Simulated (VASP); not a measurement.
# CuO (Cccm) in VASP: settings compared, part 2 of 2

VASP 6.6.1. Earlier steps stand in the parts before.

## Step 3: Single point, BLYP

Contents of POSCAR:

```
CuO
1.0
    1.9909680000     -2.1535500000      0.0000000000
    1.9909680000      2.1535500000      0.0000000000
    0.0000000000      0.0000000000      5.1559280000
Cu O
2 2
Direct
    0.5000000000      0.0000000000      0.0000000000
    0.0000000000      0.5000000000      0.5000000000
    0.5000000000      0.5000000000      0.2500000000
    0.5000000000      0.5000000000      0.7500000000
```

Contents of INCAR.step1:

```
SYSTEM = CuO
  PREC = Accurate
  ENCUT = 610
  EDIFF = 1E-6
  ISMEAR = -1
  SIGMA = 0.05
  LREAL = .FALSE.
  LASPH = .TRUE.
  NELM = 120
  ALGO = Normal
  ISIF = 2
  LWAVE = .FALSE.
  LCHARG = .TRUE.
  LMAXMIX = 4
  GGA = B5
  ALDAX = 1.0
  AGGAX = 1.0
  AGGAC = 1.0
  ALDAC = 0.0
  NBANDS = 33
  GGA_COMPAT = .FALSE.
  NEDOS = 2001
  LORBIT = 11
```

Contents of KPOINTS.step1:

```
Automatic mesh
0
G
  5 5 3
  0 0 0
```

Contents of INCAR.step2:

```
SYSTEM = CuO
  PREC = Accurate
  ENCUT = 610
  EDIFF = 1E-6
  ISMEAR = -5
  SIGMA = 0.05
  LREAL = .FALSE.
  LASPH = .TRUE.
  NELM = 120
  ALGO = Normal
  ISIF = 2
  LWAVE = .FALSE.
  LCHARG = .FALSE.
  LMAXMIX = 4
  GGA = B5
  ALDAX = 1.0
  AGGAX = 1.0
  AGGAC = 1.0
  ALDAC = 0.0
  LORBIT = 11
  NEDOS = 2001
  ICHARG = 11
  GGA_COMPAT = .FALSE.
```

Contents of KPOINTS.step2:

```
Automatic mesh
0
G
  8 8 5
  0 0 0
```

Potentials or basis: VASP PAW PBE potentials, release 64 (Cu_sv_GW, O).

The run is started by

```sh
> cat potpaw_PBE.64/Cu_sv_GW/POTCAR potpaw_PBE.64/O/POTCAR > POTCAR
> cp INCAR.step1 INCAR
> cp KPOINTS.step1 KPOINTS
> mpirun -np 1 vasp_std > vasp.out
> cp INCAR.step2 INCAR
> cp KPOINTS.step2 KPOINTS
> mpirun -np 1 vasp_std > vasp.out
```

OUTCAR:

```text
SYSTEM = CuO
   PREC = Accurate
   ENCUT = 610
   EDIFF = 1E-6
   ISMEAR = -5
   LREAL = .FALSE.
   LASPH = .TRUE.
   NELM = 120
   ISIF = 2
   GGA = B5
   LORBIT = 11
   ICHARG = 11

 ion  position               nearest neighbor table
   1  0.500  0.000  0.000-   3 1.95   4 1.95   3 1.95   4 1.95
   2  0.000  0.500  0.500-   3 1.95   4 1.95   3 1.95   4 1.95
   3  0.500  0.500  0.250-   1 1.95   2 1.95   1 1.95   2 1.95
   4  0.500  0.500  0.750-   1 1.95   2 1.95   1 1.95   2 1.95

  LATTYP: Found a base centered orthorhombic cell.
 ALAT       =     3.9819360000
 B/A-ratio  =     1.0816597755
 C/A-ratio  =     1.2948294498

  Lattice vectors:

 A1 = (   1.9909680000,  -2.1535500000,   0.0000000000)
 A2 = (   1.9909680000,   2.1535500000,   0.0000000000)
 A3 = (   0.0000000000,   0.0000000000,   5.1559280000)

Analysis of symmetry for initial positions (statically):
=====================================================================
 Subroutine PRICEL returns:
 Original cell was already a primitive cell.

 Routine SETGRP: Setting up the symmetry group for a
 base centered orthorhombic supercell.

 Subroutine GETGRP returns: Found  8 space group operations
 (whereof  4 operations were pure point group operations)
 out of a pool of  8 trial point group operations.

The static configuration has the point symmetry C_2h.
 The point group associated with its full space group is D_2h.

Analysis of symmetry for dynamics (positions and initial velocities):
=====================================================================
 Subroutine PRICEL returns:
 Original cell was already a primitive cell.

 Routine SETGRP: Setting up the symmetry group for a
 base centered orthorhombic supercell.

 Subroutine GETGRP returns: Found  8 space group operations
 (whereof  4 operations were pure point group operations)
 out of a pool of  8 trial point group operations.

The dynamic configuration has the point symmetry C_2h.
 The point group associated with its full space group is D_2h.

[... 132 lines left out ...]
   IVDW    =     0    specifies the selected vdW correction
   LEPSILON=     F    determine dielectric tensor
   LRPA    =     F    only Hartree local field effects (RPA)
 non-spin polarized calculation
 Fermi weights with tetrahedron method with Bloechl corrections
  energy-cutoff  :      610.00
  volume of cell :       44.21
 maximum number of plane-waves:      1534

 number of electron      49.9999997 magnetization

 Free energy of the ion-electron system (eV)
  ---------------------------------------------------
  ext. energy  EPLUGINS =         0.00000000
  ---------------------------------------------------
  free energy    TOTEN  =       -18.35515173 eV

  energy without entropy =      -18.35515173  energy(sigma->0) =      -18.35515173

 E-fermi :   5.2583     XC(G=0): -11.1900

 val. band max:        5.2997611034   @ k =   0.5000  -0.0000   0.2000
 cond. band min:       5.1881145785   @ k =   0.1250   0.1250   0.4000
 fundamental gap:     -0.1116465249
 Fermi energy:         5.2582942871

 k-point     1 :       0.0000    0.0000    0.0000
  band No.  band energies     occupation
      1    -106.9723      2.00000
      2    -106.9717      2.00000
      3     -64.7761      2.00000
      4     -64.7758      2.00000
      5     -64.7367      2.00000
      6     -64.7309      2.00000
[... 781 lines left out ...]
     29      14.1762      0.00000
     30      15.5706      0.00000

 [... further k-points ...]

------------------------ aborting loop because EDIFF is reached ----------------------------------------

  FORCE on cell =-STRESS in cart. coord.  units (eV):
  Direction    XX          YY          ZZ          XY          YZ          ZX
  --------------------------------------------------------------------------------------
  -------------------------------------------------------------------------------------
  Total        2.2324115      1.8231659      2.0960417      0.0000000      0.0000000      0.0000000
  in kB       80.8963172     66.0664088     75.9546612      0.0000000      0.0000000      0.0000000
  external PRESSURE =      74.3057957 kB  Pullay stress =       0.0000000 kB

 VOLUME and BASIS-vectors are now :
 -----------------------------------------------------------------------------
  energy-cutoff  :      610.00
  volume of cell :       44.21
      direct lattice vectors                 reciprocal lattice vectors
     1.990968000 -2.153550000  0.000000000     0.251134122 -0.232174781  0.000000000
     1.990968000  2.153550000  0.000000000     0.251134122  0.232174781  0.000000000
     0.000000000  0.000000000  5.155928000     0.000000000  0.000000000  0.193951506

 POSITION                                       TOTAL-FORCE (eV/Angst)
 -----------------------------------------------------------------------------------
      0.99548     -1.07678      0.00000         0.000000      0.000000      0.000000
      0.99548      1.07678      2.57796        -0.000000      0.000000      0.000000
      1.99097      0.00000      1.28898        -0.000000     -0.000000      0.000000
      1.99097      0.00000      3.86695        -0.000000      0.000000     -0.000000
 -----------------------------------------------------------------------------------
    total drift:                                0.000000     -0.000000     -0.000000

  FREE ENERGIE OF THE ION-ELECTRON SYSTEM (eV)
  ---------------------------------------------------
  free  energy   TOTEN  =       -18.3551517290 eV

  energy  without entropy=      -18.3551517290  energy(sigma->0) =      -18.35515173

 total charge

# of ion       s       p       d       f       tot
--------------------------------------------------
    1        2.252   6.383   8.881   0.011  17.526
    2        2.252   6.383   8.881   0.011  17.526
    3        1.567   3.401   0.000   0.000   4.967
    4        1.567   3.401   0.000   0.000   4.967
--------------------------------------------------
tot          7.637  19.567  17.761   0.023  44.988
```

OUTCAR.step1:

```text
SYSTEM = CuO
   PREC = Accurate
   ENCUT = 610
   EDIFF = 1E-6
   ISMEAR = -1
   LREAL = .FALSE.
   LASPH = .TRUE.
   NELM = 120
   ISIF = 2
[... 874 lines left out ...]

  FREE ENERGIE OF THE ION-ELECTRON SYSTEM (eV)
  ---------------------------------------------------
  free  energy   TOTEN  =       -18.3692114934 eV

  energy  without entropy=      -18.3512675095  energy(sigma->0) =      -18.36023950

 total charge

# of ion       s       p       d       f       tot
--------------------------------------------------
    1        2.252   6.383   8.880   0.011  17.526
    2        2.252   6.383   8.880   0.011  17.526
    3        1.566   3.399   0.000   0.000   4.965
    4        1.566   3.399   0.000   0.000   4.965
--------------------------------------------------
tot          7.637  19.564  17.759   0.022  44.983
```

OSZICAR.step1:

```text
N       E                     dE             d eps       ncg     rms          rms(c)
DAV:   1     0.966372403315E+03    0.96637E+03   -0.35775E+04  1896   0.452E+03
DAV:   2     0.702924030366E+02   -0.89608E+03   -0.86407E+03  1970   0.130E+03
DAV:   3    -0.202525336924E+02   -0.90545E+02   -0.88218E+02  2218   0.447E+02
DAV:   4    -0.249295732196E+02   -0.46770E+01   -0.46640E+01  1877   0.112E+02
DAV:   5    -0.251897585503E+02   -0.26019E+00   -0.26012E+00  2072   0.268E+01    0.185E+01
DAV:   6    -0.232149128655E+02    0.19748E+01   -0.51743E+01  2080   0.327E+02    0.170E+01
DAV:   7    -0.183135401896E+02    0.49014E+01   -0.17820E+01  1944   0.277E+02    0.369E+00
DAV:   8    -0.183889400882E+02   -0.75400E-01   -0.14619E+00  1976   0.146E+01    0.197E+00
DAV:   9    -0.183736455152E+02    0.15295E-01   -0.60794E-02  2280   0.119E+01    0.625E-01
DAV:  10    -0.183689349553E+02    0.47106E-02   -0.10309E-02  2192   0.561E+00    0.153E-01
DAV:  11    -0.183692800524E+02   -0.34510E-03   -0.19853E-03  1856   0.366E-01    0.768E-02
DAV:  12    -0.183692120750E+02    0.67977E-04   -0.29653E-04  2152   0.406E-01    0.136E-02
DAV:  13    -0.183692106716E+02    0.14034E-05   -0.25050E-05  1936   0.163E-01    0.612E-03
DAV:  14    -0.183692114934E+02   -0.82179E-06   -0.10170E-06  1048   0.783E-02
   1 F= -.18369211E+02 E0= -.18360240E+02  d E =-.179440E-01
```

Wall time 1.8 min (1 thread of Intel Xeon Platinum 8259CL at 2.50GHz (Skylake/Cascade Lake), shared host); peak memory 0.23 GiB.

Results:

| Quantity | Value |
| --- | --- |
| Valence electrons inside the program's atomic spheres | Cu 17.53; O 4.97 |

Caveat: the k points lie up to 0.43 Å⁻¹ apart; the PAW data sets were made with another functional, which shifts forces and pressure a little; semilocal functionals often make such compounds metallic where correlation or magnetic order opens a gap, which also shifts bond lengths.

## Step 4: Elastic constants, PBE

Contents of INCAR:

```
SYSTEM = CuO
PREC = Accurate
ENCUT = 600
EDIFF = 1E-8
ISMEAR = -1
SIGMA = 0.05
LREAL = .FALSE.
LASPH = .TRUE.
NELM = 100
ALGO = Normal
ISIF = 3
LWAVE = .FALSE.
LCHARG = .FALSE.
GGA = PE
NBANDS = 25
IBRION = 6
NFREE = 2
POTIM = 0.015
NSW = 1
```

Contents of KPOINTS:

```
regular mesh
0
G
  8 8 5
  0 0 0
```

POSCAR is that of step 3.

Potentials or basis: VASP PAW PBE potentials, release 64 (Cu, O).

The run is started by

```sh
> cat potpaw_PBE.64/Cu/POTCAR potpaw_PBE.64/O/POTCAR > POTCAR
> mpirun -np 1 vasp_std > vasp.out
```

Run time: 47 min. Hardware: 1 thread of Oxide Virtual Turin-like, shared host; peak memory 0.3 GiB.

It converged, with:

| Quantity | Value |
| --- | --- |
| Voigt bulk modulus | 159 GPa |
| Highest phonon frequency at Γ, LO-TO splitting left out | 538 cm⁻¹ |

Phonon frequencies in cm⁻¹ (negative: imaginary):
```tsv
q point	frequencies
(0.000, 0.000, 0.000)	0 0 0 168 173 287 291 299 456 471 496 538
```

Elastic tensor in Voigt notation (GPa, in the Cartesian axes of the cell as first typed):
```
133 137 125   0   0   0
137 166 134   0   0   0
125 134 344   0   0   0
  0   0   0   9   0   0
  0   0   0   0   9   0
  0   0   0   0   0  64
```

Clamped-ion elastic tensor (GPa):
```
133 137 125   0   0   0
137 166 134   0   0   0
125 134 344   0   0   0
  0   0   0  59   0   0
  0   0   0   0  54   0
  0   0   0   0   0  75
```

Note on the elastic constants: the pressures along x, y and z are 2.5, 1.5 and 2.0 GPa, from OUTCAR's first "in kB" line. That line isn't among those quoted here. By the convention of its IBRION = 6 tables, VASP leaves the pressure out of the nine constants of the upper-left block (C11, C12, …, C33). The slopes of stress against strain, which give the moduli and decide stability, include it. So each of those nine had the mean of the pressures along its two axes added, and the others, such as C44, are unchanged. For a stress that isn't hydrostatic this is approximate, and the constants may still be off by about 0.97 GPa. That makes C11 133 GPa in place of 130, and the Voigt bulk modulus 159 GPa in place of 157.

Caveat: the cell is under stress, which shifts elastic constants.
